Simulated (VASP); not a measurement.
# C (Fmmm) in VASP: further runs

Runs on C. Level: PBEsol+D3(BJ). Tasks: single point.

Program: VASP 6.6.1. These are calculated values, not measurements. Logs are shortened: lines on timing, memory, paths and dates and some standing lists are left out, and cuts for length are marked.

## Step 1: The cell of the first run

The structure is orthorhombic, space group Fmmm (No. 69). The conventional cell has a = 2.394 Å, b = 4.143 Å, c = 7.764 Å, α = 90.00°, β = 90.00°, γ = 90.00°. Within 1.8 Å of C (site symmetry m2m) lie 3 C at 1.38 Å.

## Step 2: Single point, PBEsol+D3(BJ) (9.63 Å³/atom)

Input file INCAR:

```
  ALGO = Normal
  EDIFF = 1E-6
  ENCUT = 520
  GGA = PS
  ISIF = 2
  ISMEAR = 0
  IVDW = 12
  LASPH = T
  LCHARG = T
  LELF = T
  LREAL = F
  LVHAR = T
  LWAVE = F
  NBANDS = 11
  NELM = 100
  PREC = Accurate
  SIGMA = 0.03
```

Input file KPOINTS:

```
k-points
0
Gamma
  18 18 18
```

Input file POSCAR:

```
C
1.0
    0.0000000000      2.0715666573      3.8821846542
    1.1968111797      0.0000000000      3.8821846542
    1.1968111797      2.0715666573      0.0000000000
C
2
Direct
    0.1667066167      0.8332933833      0.1667066167
    0.8332933833      0.1667066167      0.8332933833
```

Potentials or basis: VASP PAW PBE potentials, release 64 (C).

Launch:

```sh
$ cat potpaw_PBE.64/C/POTCAR > POTCAR
$ mpirun -np 1 vasp_std > vasp.out
```

OUTCAR:

```text
EDIFF = 1E-6
   ENCUT = 520
   GGA = PS
   ISIF = 2
   ISMEAR = 0
   IVDW = 12
   LASPH = T
   LREAL = F
   NELM = 100
   PREC = Accurate
 IVDW          = 12

 ion  position               nearest neighbor table
   1  0.167  0.833  0.167-   2 1.38   2 1.38   2 1.38
   2  0.833  0.167  0.833-   1 1.38   1 1.38   1 1.38

  LATTYP: Found a face centered orthorhombic cell.
 ALAT       =     2.3936223594
 B/A-ratio  =     1.7309051690
 C/A-ratio  =     3.2437737214

  Lattice vectors:

 A1 = (   0.0000000000,   2.0715666573,   3.8821846542)
 A2 = (   1.1968111797,   0.0000000000,   3.8821846542)
 A3 = (   1.1968111797,   2.0715666573,   0.0000000000)

Analysis of symmetry for initial positions (statically):
=====================================================================
 Subroutine PRICEL returns:
 Original cell was already a primitive cell.

 Routine SETGRP: Setting up the symmetry group for a
 face centered orthorhombic supercell.

 Subroutine GETGRP returns: Found  8 space group operations
 (whereof  8 operations were pure point group operations)
 out of a pool of  8 trial point group operations.

The static configuration has the point symmetry D_2h.

Analysis of symmetry for dynamics (positions and initial velocities):
=====================================================================
 Subroutine PRICEL returns:
 Original cell was already a primitive cell.

 Routine SETGRP: Setting up the symmetry group for a
 face centered orthorhombic supercell.

 Subroutine GETGRP returns: Found  8 space group operations
 (whereof  8 operations were pure point group operations)
 out of a pool of  8 trial point group operations.

The dynamic configuration has the point symmetry D_2h.

 Subroutine INISYM returns: Found  8 space group operations
 (whereof  8 operations are pure point group operations),
 and found     1 'primitive' translations

----------------------------------------------------------------------------------------

                                     Primitive cell

  volume of cell :      19.2500

  direct lattice vectors                    reciprocal lattice vectors
     0.000000000  2.071566657  3.882184654    -0.417776846  0.241363221  0.128793462
     1.196811180  0.000000000  3.882184654     0.417776846 -0.241363221  0.128793462
     1.196811180  2.071566657  0.000000000     0.417776846  0.241363221 -0.128793462

  length of vectors
     4.400312046  4.062476423  2.392435039     0.499381070  0.499381070  0.499381070
[... 89 lines left out ...]
   POTIM  = 0.5000    time-step for ionic-motion
   TEBEG  =    0.0;   TEEND  =   0.0 temperature during run
   PSTRESS=    0.0 pullay stress
   NELECT =       8.0000    total number of electrons
   NUPDOWN=      -1.0000    fix difference up-down
   EMIN   =  10.00;   EMAX   =-10.00  energy-range for DOS
   EFERMI =   0.00;   METHOD = LEGACY
   ISMEAR =     0;   SIGMA  =   0.03  broadening in eV -4-tet -1-fermi 0-gaus
   EFERMI_NEDOS =   21; number of points for ismear=-14 and -15
   IALGO  =     38    algorithm
   IMIX   =      4    mixing-type and parameters
     AMIX     =   0.40;   BMIX     =  1.00
     AMIX_MAG =   1.60;   BMIX_MAG =  1.00
  volume/ion in A,a.u.               =       9.63        64.95
  Fermi-wavevector in a.u.,A,eV,Ry     =   1.221691  2.308661 20.307077  1.492528
  Thomas-Fermi vector in A             =   2.356864
   LORBIT       =      0    0 simple, 1 ext, 2 COOP (PROOUT), +10 PAW based schemes
   GGA     = PS    functional components
   LHFCALC =     F    Hartree Fock is set to
   AEXX    =    0.0000 exact exchange contribution
   IVDW    =    12    specifies the selected vdW correction
   LEPSILON=     F    determine dielectric tensor
   LRPA    =     F    only Hartree local field effects (RPA)
 non-spin polarized calculation
 Gauss-broadening in eV      SIGMA  =   0.03
  energy-cutoff  :      520.00
  volume of cell :       19.25
 maximum number of plane-waves:       541
 NGX is ok and might be reduce to    36

 number of electron       7.9999999 magnetization

 Free energy of the ion-electron system (eV)
  ---------------------------------------------------
  ext. energy  EPLUGINS =         0.00000000
  ---------------------------------------------------
  free energy    TOTEN  =       -19.17367075 eV

  energy without entropy =      -19.17364634  energy(sigma->0) =      -19.17365855

 E-fermi :   3.9204     XC(G=0):  -9.6617

 val. band max:        3.9052975189   @ k =  -0.2778   0.0556   0.3333
 cond. band min:       3.9348716646   @ k =  -0.2222   0.1111   0.3333
 fundamental gap:      0.0295741457
 Fermi energy:         3.9203994738

 k-point     1 :       0.0000    0.0000    0.0000
  band No.  band energies     occupation
      1     -16.3308      2.00000
      2      -3.9135      2.00000
      3       0.9677      2.00000
      4       0.9776      2.00000
      5       6.8627      0.00000
      6      12.8210      0.00000
      7      12.8336      0.00000
      8      16.4943      0.00000
      9      18.6667      0.00000
     10      23.9031      0.00000
     11      27.3585      0.00000
[... 309 lines left out ...]
 k-point    24 :      -0.2222    0.0556    0.0000
  band No.  band energies     occupation
      1     -14.4164      2.00000
      2      -4.3781      2.00000
      3      -1.7266      2.00000
      4      -1.5227      2.00000
      5       9.5199      0.00000
      6      10.8308      0.00000
      7      12.6968      0.00000
      8      19.4115      0.00000
      9      21.4090      0.00000
     10      22.0219      0.00000
     11      26.5434      0.00000

 [... further k-points ...]

------------------------ aborting loop because EDIFF is reached ----------------------------------------

 Edisp (eV)   -0.18449

 E8    (eV) :    -0.0892

  FORCE on cell =-STRESS in cart. coord.  units (eV):
  Direction    XX          YY          ZZ          XY          YZ          ZX
  --------------------------------------------------------------------------------------
  -------------------------------------------------------------------------------------
  Total       4.26389     4.31411    -0.25536    -0.00000     0.00000     0.00000
  in kB     354.88343   359.06357   -21.25378    -0.00000     0.00000     0.00000
  external pressure =      230.90 kB  Pullay stress =        0.00 kB

 VOLUME and BASIS-vectors are now :
 -----------------------------------------------------------------------------
  energy-cutoff  :      520.00
  volume of cell :       19.25
      direct lattice vectors                 reciprocal lattice vectors
     0.000000000  2.071566657  3.882184654    -0.417776846  0.241363221  0.128793462
     1.196811180  0.000000000  3.882184654     0.417776846 -0.241363221  0.128793462
     1.196811180  2.071566657  0.000000000     0.417776846  0.241363221 -0.128793462

 POSITION                                       TOTAL-FORCE (eV/Angst)
 -----------------------------------------------------------------------------------
      1.19681      0.69069      3.88218         0.000000     -0.006822      0.000000
      1.19681      3.45245      3.88218         0.000000      0.006822      0.000000
 -----------------------------------------------------------------------------------
    total drift:                                0.000000      0.000000     -0.000000

  FREE ENERGIE OF THE ION-ELECTRON SYSTEM (eV)
  ---------------------------------------------------
  free  energy   TOTEN  =       -19.3581568698 eV

  energy  without entropy=      -19.3581324596  energy(sigma->0) =      -19.35814466
```

Wall time 3.1 min (1 thread of Intel Xeon Platinum 8488C (Sapphire Rapids), shared host); peak memory 0.27 GiB.

What came out:

| Item | Value |
| --- | --- |
| Free energy | -19.3582 eV |
| Pressure | 23.1 GPa |
| Largest force | 0.007 eV/Å |
| Dispersion energy per atom | -0.092 eV |

Forces in eV/Å, atoms in the order of the input:
```
C    0.000 -0.007  0.000
C    0.000  0.007  0.000
```

Caveat: the stress differs along the axes, from -2 to 36 GPa; the PAW data sets were made with another functional, which shifts forces and pressure a little.

## Step 3: Single point, PBEsol+D3(BJ) (9.63 Å³/atom)

Input file INCAR:

```
SYSTEM = C
PREC = Accurate ; ENCUT = 520
EDIFF = 1E-7 ; ISMEAR = 0
SIGMA = 0.03 ; LREAL = .False.
LASPH = .True. ; NELM = 80
ALGO = Normal ; ISIF = 2
LWAVE = .False. ; LCHARG = .False.
GGA = PS ; IVDW = 12
NBANDS = 11
```

Input file KPOINTS:

```
regular mesh
0
Gamma
  18 18 18
  0 0 0
```

Input file POSCAR:

```
C
1.0
    0.0000000000      2.1570891037      3.5804518934
    1.2462202681      0.0000000000      3.5804518934
    1.2462202681      2.1570891037      0.0000000000
C
2
Direct
    0.1667066167      0.8332933833      0.1667066167
    0.8332933833      0.1667066167      0.8332933833
```

Potentials or basis: VASP PAW PBE potentials, release 64 (C).

Launch:

```sh
$ cat potpaw_PBE.64/C/POTCAR > POTCAR
$ mpirun -np 1 vasp_std > vasp.out
```

Run time: 2.1 min. Hardware: 1 thread of Intel Xeon Platinum 8488C (Sapphire Rapids), shared host; peak memory 0.27 GiB.

The run converged. Its results:

| Item | Value |
| --- | --- |
| Free energy | -19.4724 eV |
| Pressure | -10.3 GPa |
| Largest force | 0.006 eV/Å |
| Dispersion energy per atom | -0.102 eV |

Forces in eV/Å, atoms in the order of the input:
```
C    0.000 -0.006  0.000
C    0.000  0.006  0.000
```

Stress tensor (GPa, compression positive):
```
-14.70   0.00   0.00
  0.00 -14.45   0.00
  0.00   0.00  -1.63
```

Caveat: the stress differs along the axes, from -15 to -2 GPa; the PAW data sets were made with another functional, which shifts forces and pressure a little.

## Step 4: Single point, PBEsol+D3(BJ) (9.63 Å³/atom)

Input file INCAR:

```
SYSTEM = C
PREC     = Accurate       ! precision mode
ENCUT    = 520            ! plane-wave cutoff, eV
EDIFF    = 1E-6           ! SCF threshold, eV
ISMEAR   = 0              ! smearing method
SIGMA    = 0.03           ! smearing width, eV
LREAL    = .FALSE.        ! projectors in reciprocal space
LASPH    = .TRUE.         ! aspherical terms in the spheres
NELM     = 60             ! most SCF steps
ALGO     = Normal         ! electronic algorithm
ISIF     = 2              ! what is computed and relaxed
LWAVE    = .FALSE.        ! write WAVECAR
LCHARG   = .FALSE.        ! write CHGCAR
GGA      = PS             ! functional
IVDW     = 12             ! dispersion correction
NBANDS   = 11             ! bands
```

Input file KPOINTS:

```
regular mesh
0
G
  18 18 18
  0 0 0
```

Input file POSCAR:

```
C
1.0
    0.0000000000      2.2461175100      3.3022432878
    1.2976548630      0.0000000000      3.3022432878
    1.2976548630      2.2461175100      0.0000000000
C
2
Direct
    0.1667066167      0.8332933833      0.1667066167
    0.8332933833      0.1667066167      0.8332933833
```

Launch:

```sh
$ cat potpaw_PBE.64/C/POTCAR > POTCAR
$ mpirun -np 1 vasp_std > vasp.out
```

Wall time 2.6 min (1 thread of Intel Xeon Platinum 8488C (Sapphire Rapids), shared host); peak memory 0.27 GiB.

The run converged. Its results:

| Quantity | Value |
| --- | --- |
| Free energy | -19.1330 eV |
| Pressure | -36.7 GPa |
| Largest force | 0.004 eV/Å |
| Dispersion energy per atom | -0.106 eV |

Forces in eV/Å, atoms in the order of the input:
```
C    0.000 -0.004  0.000
C    0.000  0.004  0.000
```

Stress tensor (GPa, compression positive):
```
-55.17   0.00   0.00
  0.00 -55.35   0.00
  0.00   0.00   0.54
```

Caveat: the stress differs along the axes, from -55 to 1 GPa; the PAW data sets were made with another functional, which shifts forces and pressure a little.

## Step 5: Single point, PBEsol+D3(BJ) (9.62 Å³/atom)

Input file INCAR:

```
SYSTEM = C
PREC = Accurate ; ENCUT = 520
EDIFF = 1E-6 ; ISMEAR = 0
SIGMA = 0.03 ; LREAL = .FALSE.
LASPH = .TRUE. ; NELM = 100
ALGO = Normal ; ISIF = 2
LWAVE = .FALSE. ; LCHARG = .FALSE.
GGA = PS ; IVDW = 12
NBANDS = 11
```

KPOINTS is that of step 4.

Input file POSCAR:

```
C
1.0
    0.0000000000      2.2011234363      3.4386281736
    1.2716603288      0.0000000000      3.4386281736
    1.2716603288      2.2011234363      0.0000000000
C
2
Direct
    0.1667066167      0.8332933833      0.1667066167
    0.8332933833      0.1667066167      0.8332933833
```

Potentials or basis: VASP PAW PBE potentials, release 64 (C).

Launch:

```sh
$ cat potpaw_PBE.64/C/POTCAR > POTCAR
$ mpirun -np 1 vasp_std > vasp.out
```

OUTCAR:

```text
SYSTEM = C
   PREC = Accurate
   ENCUT = 520
   EDIFF = 1E-6
   ISMEAR = 0
   LREAL = .FALSE.
   LASPH = .TRUE.
   NELM = 100
   ISIF = 2
   GGA = PS
   IVDW = 12
 IVDW          = 12

 ion  position               nearest neighbor table
   1  0.167  0.833  0.167-   2 1.47   2 1.47   2 1.47
   2  0.833  0.167  0.833-   1 1.47   1 1.47   1 1.47

  LATTYP: Found a face centered orthorhombic cell.
 ALAT       =     2.5433206576
 B/A-ratio  =     1.7309051690
 C/A-ratio  =     2.7040461165
[... 525 lines left out ...]

------------------------ aborting loop because EDIFF is reached ----------------------------------------

 Edisp (eV)   -0.20885

 E8    (eV) :    -0.1015

  FORCE on cell =-STRESS in cart. coord.  units (eV):
  Direction    XX          YY          ZZ          XY          YZ          ZX
  --------------------------------------------------------------------------------------
  -------------------------------------------------------------------------------------
  Total      -4.33460    -4.32479    -0.09877     0.00000     0.00000     0.00000
  in kB    -360.76845  -359.95216    -8.22022     0.00000     0.00000     0.00000
  external pressure =     -242.98 kB  Pullay stress =        0.00 kB

 VOLUME and BASIS-vectors are now :
 -----------------------------------------------------------------------------
  energy-cutoff  :      520.00
  volume of cell :       19.25
      direct lattice vectors                 reciprocal lattice vectors
     0.000000000  2.201123436  3.438628174    -0.393186756  0.227156729  0.145406824
     1.271660329  0.000000000  3.438628174     0.393186756 -0.227156729  0.145406824
     1.271660329  2.201123436  0.000000000     0.393186756  0.227156729 -0.145406824

 POSITION                                       TOTAL-FORCE (eV/Angst)
 -----------------------------------------------------------------------------------
      1.27166      0.73388      3.43863         0.000000     -0.005515      0.000000
      1.27166      3.66836      3.43863         0.000000      0.005515      0.000000
 -----------------------------------------------------------------------------------
    total drift:                               -0.000000      0.000000     -0.000000

  FREE ENERGIE OF THE ION-ELECTRON SYSTEM (eV)
  ---------------------------------------------------
  free  energy   TOTEN  =       -19.3548034288 eV

  energy  without entropy=      -19.3547979936  energy(sigma->0) =      -19.35480071
```

stdout:

```text
POSCAR found type information on POSCAR C
 POSCAR found :  1 types and       2 ions
 scaLAPACK will be used
 -----------------------------------------------------------------------------
|                                                                             |
|                                                                             |
|     You enforced a specific xc type in the INCAR file but a different       |
|     I HOPE YOU KNOW WHAT YOU ARE DOING!                                     |
|                                                                             |
 -----------------------------------------------------------------------------

 LDA part: xc-table for (Slater+PW92), standard interpolation
 POSCAR, INCAR and KPOINTS ok, starting setup
 FFT: planning ... GRIDC
 FFT: planning ... GRID_SOFT
 FFT: planning ... GRID
 WAVECAR not read
 entering main loop
```

It took 2.3 min on 1 thread of Intel Xeon Platinum 8488C (Sapphire Rapids), shared host; peak memory 0.26 GiB.

Results:

```yaml
Free_energy: -19.3548 eV
Pressure: -24.3 GPa
Largest_force: 0.006 eV/Å
Dispersion_energy_per_atom: -0.104 eV
```

Forces on the atoms (eV/Å):
```
C    0.000 -0.006  0.000
C    0.000  0.006  0.000
```

Caveat: the stress differs along the axes, from -36 to -1 GPa; the PAW data sets were made with another functional, which shifts forces and pressure a little.

## Step 6: Summary

| cell | pressure (GPa) | largest force (eV/Å) |
| --- | --- | --- |
| a = 4.400, b = 4.062, c = 2.392 Å, angles 81.5, 65.9, 32.5°, 2 atoms | 23.1 | 0.01 |
| a = 4.180, b = 3.791, c = 2.491 Å, angles 80.5, 63.5, 36.0°, 2 atoms | -10.3 | 0.01 |
| a = 3.994, b = 3.548, c = 2.594 Å, angles 79.5, 60.9, 39.7°, 2 atoms | -36.7 | - |
| a = 4.083, b = 3.666, c = 2.542 Å, angles 80.0, 62.2, 37.8°, 2 atoms | -24.3 | 0.01 |

Alike in all rows: task single point; level PBEsol+D3(BJ); potentials or basis VASP PAW PBE potentials, release 64 (C); no spin polarisation; k mesh 18 × 18 × 18; cutoff (eV) 520; smearing gaussian 0.03 eV.

Caveats: the PAW data sets were made with another functional, which shifts forces and pressure a little; the stress differs along the axes, from -2 to 36 GPa (at least some runs); the stress differs along the axes, from -15 to -2 GPa (at least some runs); the stress differs along the axes, from -55 to 1 GPa (at least some runs); the stress differs along the axes, from -36 to -1 GPa (at least some runs).

Total energies depend on the potentials used, so only differences within one code and one set of settings carry meaning.
